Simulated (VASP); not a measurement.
Crystal: Cr3O.

```
Cr O
1.0
     5.14355    0.00000    0.00000
    -2.57177    4.45444    0.00000
     0.00000    0.00000    4.12849
Cr O
6 2
Cartesian
  2.5718 2.9667 1.0321
  -1.2833 3.7106 3.0964
  1.2885 0.7439 1.0321
  0.0000 1.4878 3.0964
  3.8551 0.7439 1.0321
  1.2833 3.7106 3.0964
  0.0000 2.9696 1.0321
  2.5718 1.4848 3.0964
```

```yaml
Program: VASP 6.6.1
Task: relaxation of cell and atoms
Functional: PBE
Potentials_or_basis: VASP PAW PBE potentials, release 64 (Cr_pv, O)
Cutoff: 600 eV
k_mesh: 6 × 6 × 4
Occupations: gaussian, width 0.1 eV
Spin: no spin polarisation
```

At the start: pressure -17.6 GPa; volume 11.82 Å³/atom.

Question: Where does the relaxation end?

Answer: Over 9 steps the energy falls by 102.2 meV/atom and the volume is 10.85 Å³/atom (-8.2 %); space group P6_3/mmc (No. 194, to 0.05 Å).

The path:
```csv
step,energy change (eV),largest force (eV/Å),pressure (GPa),volume (Å³)
1,0.0000,1.2234,-17.60,94.59
2,-0.1603,0.4507,26.70,77.90
3,-0.7229,0.6622,1.76,85.02
4,-0.7232,0.6423,2.26,84.84
5,-0.8062,0.0800,2.08,85.66
6,-0.8097,0.0688,2.11,85.86
7,-0.8108,0.0785,-2.10,87.62
8,-0.8162,0.0099,-0.13,86.78
9,-0.8172,0.0026,-0.10,86.79
```

Final structure:
```
Cr O
1.0
     5.02586    0.00000    0.00000
    -2.51293    4.35252    0.00000
     0.00000    0.00000    3.96770
Cr O
6 2
Direct
  0.84115 0.68229 0.25000
  0.15885 0.84115 0.75000
  0.31771 0.15885 0.25000
  0.15885 0.31771 0.75000
  0.84115 0.15885 0.25000
  0.68229 0.84115 0.75000
  0.33333 0.66667 0.25000
  0.66667 0.33333 0.75000
```

Caveat: the k points lie up to 0.40 Å⁻¹ apart in the final cell; the run has no spin polarisation.

Cost: the PBE cell relaxation behind this (8 atoms in its input) took 16 min of wall time on one MPI rank of virtual AMD Turin. Launch command: `mpirun -np 1 vasp_std > vasp.out`. The host was shared with other jobs, which can slow a run.
